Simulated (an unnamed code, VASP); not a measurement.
# Two plane-wave programs on Si16O

```
CELL_PARAMETERS angstrom
0.00000 5.43000 5.43000
5.43000 0.00000 5.43000
5.43000 5.43000 0.00000
ATOMIC_POSITIONS crystal
Si 0.99635 0.00204 0.00152
Si 0.12558 0.12577 0.12335
Si 0.00466 0.98425 0.49749
Si 0.15266 0.07727 0.63012
Si 0.00289 0.50022 0.00076
Si 0.12318 0.62650 0.12905
Si 0.03683 0.44855 0.50413
Si 0.12686 0.60887 0.62680
Si 0.49953 0.01520 0.00078
Si 0.62210 0.18134 0.08508
Si 0.50997 0.04720 0.45694
Si 0.62895 0.12250 0.62711
Si 0.49471 0.55299 0.97102
Si 0.62844 0.63986 0.12377
Si 0.50071 0.49220 0.49962
Si 0.66545 0.57833 0.61457
O 0.68458 0.81258 0.42924
```

Alike in both runs: functional PBE; k mesh 2 × 2 × 2; occupations fermi-dirac, width 0.05 eV; collinear spin.

The unnamed code relaxed the structure, and its values are those at the end. VASP's run is a single point on that final structure, the one shown.

|  | VASP | unnamed code |
| --- | --- | --- |
| version | VASP 6.6.1 | unnamed code |
| potentials or method | VASP PAW PBE potentials, release 64 (Si, O) | scalar-relativistic, plane waves, PAW |
| plane-wave cutoff (eV) | 520 | 420 |
| valence electrons in the cell | 70 | 70 |

The unnamed code gave:

```
rms of the force components (eV/Å) : 0.021
net moment per atom (μB)           : 0.00
```

Estimate VASP's values.

rms of the force components (eV/Å): 0.022; net moment per atom (μB): 0.00.

The unnamed code's warnings: seeded moment not kept.

The k mesh is coarse, so the values compare programs but aren't converged.

How long it took:

- unnamed code: 110 s of wall time on 1 thread of an Arm Neoverse V2, started by `dft run input.yaml --threads 1 --pin off --max-ram 3072MiB --backend cpu --events-out ev --progress --plain --runs-dir out`.

Each time is that of a single run on a shared host, so it is rough. The unnamed code's time covers its whole relaxation, of 9 steps. The unnamed code was a development build.
